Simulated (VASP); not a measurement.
# MgO (Immm) in VASP: notebook

Runs on MgO. Level: LDA. Tasks: relaxation of the atoms.

Everything below comes from runs of VASP 6.6.1. Logs are shortened: lines on timing, memory, paths and dates and some standing lists are left out, and cuts for length are marked.

## (1) The cell of the first run

The structure is orthorhombic, space group Immm (No. 71). The conventional cell has a = 2.913 Å, b = 2.948 Å, c = 4.119 Å, α = 90.00°, β = 90.00°, γ = 90.00°. Within 2.7 Å of Mg (site symmetry mmm) lie 6 O at 2.06 to 2.07 Å. O (site symmetry mmm) has 6 Mg at 2.06 to 2.07 Å within 2.7 Å.

## (2) Relaxation of the atoms, LDA (strained cell)

File INCAR:

```
SYSTEM = MgO
PREC     = Accurate       ! precision mode
ENCUT    = 520            ! plane-wave cutoff, eV
EDIFF    = 1E-7           ! SCF threshold, eV
ISMEAR   = 0              ! smearing method
SIGMA    = 0.02           ! smearing width, eV
LREAL    = .FALSE.        ! projectors in reciprocal space
LASPH    = .TRUE.         ! aspherical terms in the spheres
NELM     = 120            ! most SCF steps
ALGO     = Normal         ! electronic algorithm
ISIF     = 2              ! what is computed and relaxed
LWAVE    = .FALSE.        ! write WAVECAR
LCHARG   = .FALSE.        ! write CHGCAR
IBRION   = 2              ! ionic algorithm
NSW      = 60             ! ionic steps
EDIFFG   = -0.002         ! ionic threshold
GGA_COMPAT= .FALSE.      
NELMIN   = 4
```

File KPOINTS:

```
Automatic mesh
0
G
  8 8 8
  0 0 0
```

File POSCAR:

```
MgO
1.0
    0.0125571284      2.0720808962      2.0595237678
    2.0720808962      0.0125571284      2.0595237678
    2.0846380246      2.0846380246      0.0000000000
Mg O
1 1
Direct
    0.0000000000      0.0000000000      0.0000000000
    0.5000000000      0.5000000000      0.5000000000
```

Potentials or basis: VASP PAW LDA potentials, release 64 (Mg, O).

Launch:

```
$ cat potpaw_LDA.64/Mg/POTCAR potpaw_LDA.64/O/POTCAR > POTCAR
$ mpirun -np 1 vasp_std > vasp.out
```

OUTCAR:

```text
SYSTEM = MgO
   PREC = Accurate
   ENCUT = 520
   EDIFF = 1E-7
   ISMEAR = 0
   LREAL = .FALSE.
   LASPH = .TRUE.
   NELM = 120
   ISIF = 2
   IBRION = 2
   NSW = 60
   EDIFFG = -0.002
   NELMIN = 4

 ion  position               nearest neighbor table
   1  0.000  0.000  0.000-   2 2.06   2 2.06   2 2.07   2 2.07   2 2.07   2 2.07
   2  0.500  0.500  0.500-   1 2.06   1 2.06   1 2.07   1 2.07   1 2.07   1 2.07

  LATTYP: Found a body centered orthorhombic cell.
 ALAT       =     2.9126064445
 B/A-ratio  =     1.0121942059
 C/A-ratio  =     1.4142135624

  Lattice vectors:

 A1 = (   2.0720808962,   0.0125571284,  -2.0595237678)
 A2 = (  -2.0720808962,  -0.0125571284,  -2.0595237678)
 A3 = (   0.0125571284,   2.0720808962,   2.0595237678)

Analysis of symmetry for initial positions (statically):
=====================================================================
 Subroutine PRICEL returns:
 Original cell was already a primitive cell.

 Routine SETGRP: Setting up the symmetry group for a
 body centered orthorhombic supercell.

 Subroutine GETGRP returns: Found  8 space group operations
 (whereof  8 operations were pure point group operations)
 out of a pool of  8 trial point group operations.

The static configuration has the point symmetry D_2h.

Analysis of symmetry for dynamics (positions and initial velocities):
=====================================================================
 Subroutine PRICEL returns:
 Original cell was already a primitive cell.

 Routine SETGRP: Setting up the symmetry group for a
 body centered orthorhombic supercell.

 Subroutine GETGRP returns: Found  8 space group operations
 (whereof  8 operations were pure point group operations)
 out of a pool of  8 trial point group operations.

The dynamic configuration has the point symmetry D_2h.

 Subroutine INISYM returns: Found  8 space group operations
 (whereof  8 operations are pure point group operations),
 and found     1 'primitive' translations

----------------------------------------------------------------------------------------

                                     Primitive cell

  volume of cell :      17.6846

  direct lattice vectors                    reciprocal lattice vectors
     0.012557128  2.072080896  2.059523768    -0.242774571  0.242774571  0.242774571
     2.072080896  0.012557128  2.059523768     0.242774571 -0.242774571  0.242774571
     2.084638025  2.084638025  0.000000000     0.239849794  0.239849794 -0.242774571

  length of vectors
     2.921526155  2.921526155  2.948123367     0.420497892  0.420497892  0.417127486

  position of ions in fractional coordinates (direct lattice)
     0.000000000  0.000000000  0.000000000
     0.500000000  0.500000000  0.500000000

  ion indices of the primitive-cell ions
   primitive index   ion index
                 1           1
                 2           2

----------------------------------------------------------------------------------------

 KPOINTS: Automatic mesh

Automatic generation of k-mesh.
 Grid dimensions read from file:
 generate k-points for:    8    8    8

 Generating k-lattice:

  Cartesian coordinates                     Fractional coordinates (reciprocal lattice)
    -0.030346821  0.030346821  0.030346821     0.125000000  0.000000000  0.000000000
     0.030346821 -0.030346821  0.030346821     0.000000000  0.125000000  0.000000000
     0.029981224  0.029981224 -0.030346821     0.000000000  0.000000000  0.125000000

  Length of vectors
     0.052562237  0.052562237  0.052140936

  Shift w.r.t. Gamma in fractional coordinates (k-lattice)
     0.000000000  0.000000000  0.000000000

 Subroutine IBZKPT returns following result:
 ===========================================

 Found     95 irreducible k-points:

 Following reciprocal coordinates:
            Coordinates               Weight
  0.000000  0.000000  0.000000      1.000000
  0.125000 -0.000000  0.000000      4.000000
  0.250000 -0.000000  0.000000      4.000000
  0.375000 -0.000000  0.000000      4.000000
  0.500000 -0.000000  0.000000      2.000000
  0.125000  0.125000  0.000000      2.000000
[... 16 lines left out ...]
  0.125000  0.000000  0.125000      4.000000
  0.250000 -0.000000  0.125000      8.000000
 [... further k-points ...]
   k-points           NKPTS =     95   k-points in BZ     NKDIM =     95   number of bands    NBANDS=      8
   number of dos      NEDOS =    301   number of ions     NIONS =      2
   total plane-waves  NPLWV =  13824
   dimension x,y,z NGX =    24 NGY =   24 NGZ =   24
   dimension x,y,z NGXF=    48 NGYF=   48 NGZF=   48
   ions per type =               1   1
   NGX,Y,Z   is equivalent  to a cutoff of  13.66, 13.66, 13.53 a.u.
   NGXF,Y,Z  is equivalent  to a cutoff of  27.31, 27.31, 27.07 a.u.
 SYSTEM =  MgO
   PREC   = accura    normal or accurate (medium, high low for compatibility)
   ISTART =      0    job   : 0-new  1-cont  2-samecut
   ICHARG =      2    charge: 1-file 2-atom 10-const
   ISPIN  =      1    spin polarized calculation?
   LNONCOLLINEAR =      F non collinear calculations
   LSORBIT =      F    spin-orbit coupling
   LASPH  =      T    aspherical Exc in radial PAW
   ENCUT  =  520.0 eV  38.22 Ry    6.18 a.u.   5.43  5.43  5.48*2*pi/ulx,y,z
   NELM   =    120;   NELMIN=  4; NELMDL= -5     # of ELM steps
   EDIFF  = 0.1E-06   stopping-criterion for ELM
   LREAL  =      F    real-space projection
   EDIFFG = -.2E-02   stopping-criterion for IOM
   NSW    =     60    number of steps for IOM
   IBRION =      2    ionic relax: 0-MD 1-quasi-New 2-CG
   NFREE  =      1    steps in history (QN), initial steepest desc. (CG)
   ISIF   =      2    stress and relaxation
   ISYM   =      2    0-nonsym 1-usesym 2-fastsym
   POTIM  = 0.5000    time-step for ionic-motion
   TEBEG  =    0.0;   TEEND  =   0.0 temperature during run
   PSTRESS=    0.0 pullay stress
   NELECT =       8.0000    total number of electrons
   NUPDOWN=      -1.0000    fix difference up-down
   EMIN   =  10.00;   EMAX   =-10.00  energy-range for DOS
   EFERMI =   0.00;   METHOD = LEGACY
   ISMEAR =     0;   SIGMA  =   0.02  broadening in eV -4-tet -1-fermi 0-gaus
   EFERMI_NEDOS =   21; number of points for ismear=-14 and -15
   IALGO  =     38    algorithm
   IMIX   =      4    mixing-type and parameters
     AMIX     =   0.40;   BMIX     =  1.00
     AMIX_MAG =   1.60;   BMIX_MAG =  1.00
  volume/ion in A,a.u.               =       8.84        59.67
  Fermi-wavevector in a.u.,A,eV,Ry     =   1.256724  2.374865 21.488448  1.579356
  Thomas-Fermi vector in A             =   2.390418
   LORBIT       =      0    0 simple, 1 ext, 2 COOP (PROOUT), +10 PAW based schemes
   GGA     = CA    functional components
   LHFCALC =     F    Hartree Fock is set to
   AEXX    =    0.0000 exact exchange contribution
   IVDW    =     0    specifies the selected vdW correction
   LEPSILON=     F    determine dielectric tensor
   LRPA    =     F    only Hartree local field effects (RPA)
 conjugate gradient relaxation of ions
 non-spin polarized calculation
 Gauss-broadening in eV      SIGMA  =   0.02
  energy-cutoff  :      520.00
  volume of cell :       17.68
 maximum number of plane-waves:       495
 NGX is ok and might be reduce to    24

 number of electron       7.9999998 magnetization

 Free energy of the ion-electron system (eV)
  ---------------------------------------------------
  ext. energy  EPLUGINS =         0.00000000
  ---------------------------------------------------
  free energy    TOTEN  =       -13.44310304 eV

  energy without entropy =      -13.44310304  energy(sigma->0) =      -13.44310304

 E-fermi :   3.4540     XC(G=0): -11.8592

 val. band max:        3.3624621714   @ k =   0.0000   0.0000   0.0000
 cond. band min:       8.5186069399   @ k =   0.0000   0.0000   0.0000
 fundamental gap:      5.1561447684
 Fermi energy:         3.4540373180

 k-point     1 :       0.0000    0.0000    0.0000
  band No.  band energies     occupation
      1     -13.9891      2.00000
      2       3.2673      2.00000
      3       3.3013      2.00000
      4       3.3625      2.00000
      5       8.5186      0.00000
      6      18.9298      0.00000
      7      19.1805      0.00000
      8      19.2936      0.00000

 k-point     2 :       0.1250   -0.0000    0.0000
  band No.  band energies     occupation
      1     -13.8006      2.00000
      2       2.3544      2.00000
      3       3.1483      2.00000
      4       3.2051      2.00000
      5       9.4151      0.00000
      6      17.5325      0.00000
      7      19.3251      0.00000
      8      19.6084      0.00000

 k-point     3 :       0.2500   -0.0000    0.0000
  band No.  band energies     occupation
      1     -13.3055      2.00000
      2       0.5379      2.00000
      3       2.8753      2.00000
      4       2.9354      2.00000
      5      10.7848      0.00000
      6      16.0542      0.00000
      7      19.9182      0.00000
      8      20.1858      0.00000

 k-point     4 :       0.3750   -0.0000    0.0000
  band No.  band energies     occupation
      1     -12.7365      2.00000
      2      -1.0033      2.00000
      3       2.6201      2.00000
      4       2.6831      2.00000
      5      11.3234      0.00000
      6      16.0733      0.00000
      7      19.8097      0.00000
      8      20.0772      0.00000

 k-point     5 :       0.5000   -0.0000    0.0000
  band No.  band energies     occupation
      1     -12.4710      2.00000
      2      -1.6165      2.00000
      3       2.5188      2.00000
      4       2.5830      2.00000
      5      11.3455      0.00000
      6      16.4009      0.00000
      7      19.6527      0.00000
      8      19.9235      0.00000
[... 177 lines left out ...]
 k-point    22 :       0.0000    0.0000    0.1250
  band No.  band energies     occupation
      1     -13.8046      2.00000
      2       2.2940      2.00000
      3       3.1791      2.00000
      4       3.2457      2.00000
      5       9.4162      0.00000
      6      17.3976      0.00000
      7      19.4967      0.00000
      8      19.6753      0.00000

 k-point    23 :       0.1250    0.0000    0.1250
  band No.  band energies     occupation
      1     -13.7445      2.00000
      2       2.2462      2.00000
      3       3.0474      2.00000
      4       3.0678      2.00000
      5       9.7144      0.00000
      6      16.8902      0.00000
      7      19.7309      0.00000
      8      19.7655      0.00000

 k-point    24 :       0.2500   -0.0000    0.1250
  band No.  band energies     occupation
      1     -13.3582      2.00000
      2       0.9548      2.00000
      3       2.7530      2.00000
      4       2.7851      2.00000
      5      10.9839      0.00000
      6      15.5999      0.00000
      7      19.8107      0.00000
      8      20.3512      0.00000

 [... further k-points ...]

------------------------ aborting loop because EDIFF is reached ----------------------------------------

  FORCE on cell =-STRESS in cart. coord.  units (eV):
  Direction    XX          YY          ZZ          XY          YZ          ZX
  --------------------------------------------------------------------------------------
  -------------------------------------------------------------------------------------
  Total        0.0942970      0.0942970      0.2639060     -0.2088946      0.0000000      0.0000000
  in kB        8.5430775      8.5430775     23.9092274    -18.9253375      0.0000000      0.0000000
  external PRESSURE =      13.6651275 kB  Pullay stress =       0.0000000 kB

 VOLUME and BASIS-vectors are now :
 -----------------------------------------------------------------------------
  energy-cutoff  :      520.00
  volume of cell :       17.68
      direct lattice vectors                 reciprocal lattice vectors
     0.012557128  2.072080896  2.059523768    -0.242774571  0.242774571  0.242774571
     2.072080896  0.012557128  2.059523768     0.242774571 -0.242774571  0.242774571
     2.084638025  2.084638025  0.000000000     0.239849794  0.239849794 -0.242774571

 POSITION                                       TOTAL-FORCE (eV/Angst)
 -----------------------------------------------------------------------------------
      0.00000      0.00000      0.00000         0.000000     -0.000000      0.000000
      2.08464      2.08464      2.05952        -0.000000      0.000000      0.000000
 -----------------------------------------------------------------------------------
    total drift:                               -0.000000     -0.000000      0.000000

  FREE ENERGIE OF THE ION-ELECTRON SYSTEM (eV)
  ---------------------------------------------------
  free  energy   TOTEN  =       -13.4431030368 eV

  energy  without entropy=      -13.4431030368  energy(sigma->0) =      -13.44310304

 reached required accuracy - stopping structural energy minimisation
```

Wall time 7.7 s (1 thread of Intel Xeon Platinum 8259CL at 2.50GHz (Skylake/Cascade Lake), shared host); peak memory 0.14 GiB.

What came out:

| Property | Result |
| --- | --- |
| Free energy | -13.4431 eV |
| Pressure after relaxing | 1.4 GPa |
| Band gap on the k mesh | 5.16 eV |

Stress tensor (GPa, compression positive):
```
 0.85 -1.89  0.00
-1.89  0.85  0.00
 0.00  0.00  2.39
```

Final structure:
```
Mg O
1.0
     0.01256    2.07208    2.05952
     2.07208    0.01256    2.05952
     2.08464    2.08464    0.00000
Mg O
1 1
Cartesian
  0.0000 0.0000 0.0000
  2.0846 2.0846 2.0595
```

Caveat: the cell differs from its parent crystal (strained cell).

## (3) Relaxation of the atoms, LDA (strained cell)

INCAR is that of step 2.

KPOINTS is that of step 2.

File POSCAR:

```
MgO
1.0
    0.0149734625      2.0744972303      2.0595237678
    2.0744972303      0.0149734625      2.0595237678
    2.0894706928      2.0894706928      0.0000000000
Mg O
1 1
Direct
    0.0000000000      0.0000000000      0.0000000000
    0.5000000000      0.5000000000      0.5000000000
```

Potentials or basis: VASP PAW LDA potentials, release 64 (Mg, O).

Launch:

```
$ cat potpaw_LDA.64/Mg/POTCAR potpaw_LDA.64/O/POTCAR > POTCAR
$ mpirun -np 1 vasp_std > vasp.out
```

It took 7.6 s on 1 thread of Intel Xeon Platinum 8259CL at 2.50GHz (Skylake/Cascade Lake), shared host; peak memory 0.14 GiB.

It converged, with:

```yaml
Free_energy: -13.4428 eV
Pressure_after_relaxing: 0.9 GPa
Band_gap_on_the_k_mesh: 5.12 eV
```

Stress tensor (GPa, compression positive):
```
 0.35 -2.24  0.00
-2.24  0.35  0.00
 0.00  0.00  2.15
```

Final structure:
```yaml
crystal:
  lattice:
    - [0.01497, 2.07450, 2.05952]
    - [2.07450, 0.01497, 2.05952]
    - [2.08947, 2.08947, 0.00000]
  atoms:
    - { symbol: Mg, position: [0.00000, 0.00000, 0.00000] }
    - { symbol: O, position: [0.50000, 0.50000, 0.50000] }
```

Levels at points of the mesh, in eV from the valence-band top:
```tsv
k point	band 1	band 2	band 3	band 4	band 5	band 6	band 7	band 8
(0.00, 0.00, 0.00)	-17.35	-0.11	-0.07	0.00	5.12	15.51	15.81	15.94
(0.50, 0.00, 0.00)	-15.83	-4.97	-0.86	-0.79	7.95	13.01	16.21	16.54
(0.50, 0.50, 0.00)	-15.55	-4.42	-1.62	-1.44	8.80	10.23	13.46	19.17
(0.00, 0.00, 0.50)	-15.87	-5.03	-0.78	-0.73	8.06	12.85	16.57	16.59
(0.50, 0.00, 0.50)	-15.57	-4.45	-1.52	-1.48	8.90	10.22	13.35	19.33
```

Caveat: the cell differs from its parent crystal (strained cell).
